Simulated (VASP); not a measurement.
Input of a VASP 6.6.1 run:

File INCAR:

```
PREC     = Accurate       # precision mode
ENCUT    = 500            # plane-wave cutoff, eV
EDIFF    = 1E-6           # SCF threshold, eV
ISMEAR   = -1             # smearing method
SIGMA    = 0.1            # smearing width, eV
LREAL    = F              # projectors in reciprocal space
LASPH    = T              # aspherical terms in the spheres
NELM     = 200            # most SCF steps
ALGO     = Normal         # electronic algorithm
ISIF     = 2              # what is computed and relaxed
LWAVE    = F              # write WAVECAR
LCHARG   = T              # write CHGCAR
GGA      = B5             # functional
ALDAX    = 1.0          
AGGAX    = 1.0          
AGGAC    = 1.0          
ALDAC    = 0.0          
LELF     = T              # ELF
LVHAR    = T            
NBANDS   = 12             # bands
GGA_COMPAT= F            
LMAXMIX  = 6              # l up to which the mixer works
```

KPOINTS

```
Automatic mesh
0
Gamma
  14 14 14
```

POSCAR

```
Ce
1.0
    0.0000000000      2.5127183737      2.5127183737
    2.5127183737      0.0000000000      2.5127183737
    2.5127183737      2.5127183737      0.0000000000
Ce
1
Direct
    0.0000000000      0.0000000000      0.0000000000
```

Potentials or basis: VASP PAW PBE potentials, release 64 (Ce).

Run with:

```sh
$ cat potpaw_PBE.64/Ce/POTCAR > POTCAR
$ mpirun -np 1 vasp_std > vasp.out
```

(1) Predict the band gap on the k mesh.

(2) Estimate the pressure.

Answers

(1) zero (bands 6 and 7 overlap by 0.32 eV).

(2) -1.4 GPa.

Caveat: the PAW data sets were made with another functional, which shifts forces and pressure a little; spin-orbit coupling is left out, which moves the levels of the heavy elements; semilocal functionals describe open f shells poorly, which spoils levels, moments and volumes.

Cost: the BLYP single point behind this needed 62 s on one MPI rank of Intel Xeon 8481C. The host was shared with other jobs.
